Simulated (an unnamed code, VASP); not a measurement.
**N in VASP and in the unnamed code**

```
N
1.0
     4.16723    0.00000    0.00000
    -2.08362    3.60893    0.00000
     0.00000    0.00000    7.00600
N
4
Cartesian
  2.0836 1.2030 4.7015
  2.0836 1.2030 5.8075
  0.0000 2.4060 1.1985
  0.0000 2.4060 2.3045
```

Alike in both runs: functional LDA; k mesh 4 × 4 × 2; occupations fermi-dirac, width 0.05 eV; no spin polarisation.

|  | VASP | unnamed code |
| --- | --- | --- |
| version | VASP 6.6.1 | unnamed code |
| potentials or method | VASP PAW LDA potentials, release 64 (N) | unnamed-code PAW |
| plane-wave cutoff (eV) | 520 | 420 |
| valence electrons in the cell | 20 | 20 |
| task | single point | band structure |

The unnamed code gave:

* gap on the k mesh at the Fermi level (eV): 6.99
* least direct gap on the mesh (eV): 7.21
* pressure (GPa): -2.3
* traceless stress, the component that is largest in VASP (GPa): -3.94
* rms of the force components (eV/Å): 0.974

**Question.** What did VASP give for the same quantities?

**Answer.** gap on the k mesh at the Fermi level (eV): 6.94; least direct gap on the mesh (eV): 7.17; pressure (GPa): -0.9; traceless stress, the component that is largest in VASP (GPa): -0.97; rms of the force components (eV/Å): 0.208.

LDA's correlation is that of Perdew and Zunger in VASP and of Perdew and Wang (1992) in the unnamed code. Atom by atom the forces differ by 0.766 eV/Å (rms over components). One of these differences is far larger than is usual between the two programs; its cause wasn't traced.

The k mesh is coarse, so the values compare programs but aren't converged. Noted on VASP's run: the standard files for N, O and F lose accuracy on very short bonds. Noted on the unnamed code's run: the k mesh misses the band edges, so the gap on the mesh is wider than the one along the path.

Time and hardware:

|  | VASP | unnamed code |
| --- | --- | --- |
| wall time | not given | 4.5 s |
| run on | 1 core | 2 threads |
| processor | Intel Xeon Platinum 8259CL (Skylake/Cascade Lake) | Arm Neoverse V1 |
| launch command | `mpirun -np 1 vasp_std > vasp.out` | `dft run input.yaml --threads 2 --pin off --max-ram 5632MiB --backend cpu --events-out ev --progress --plain --runs-dir out` |

Each time is that of a single run on a host shared with other jobs, which can slow it. A run may also have computed things that aren't shown. The unnamed code was a development build. These times show the scale of the cost.
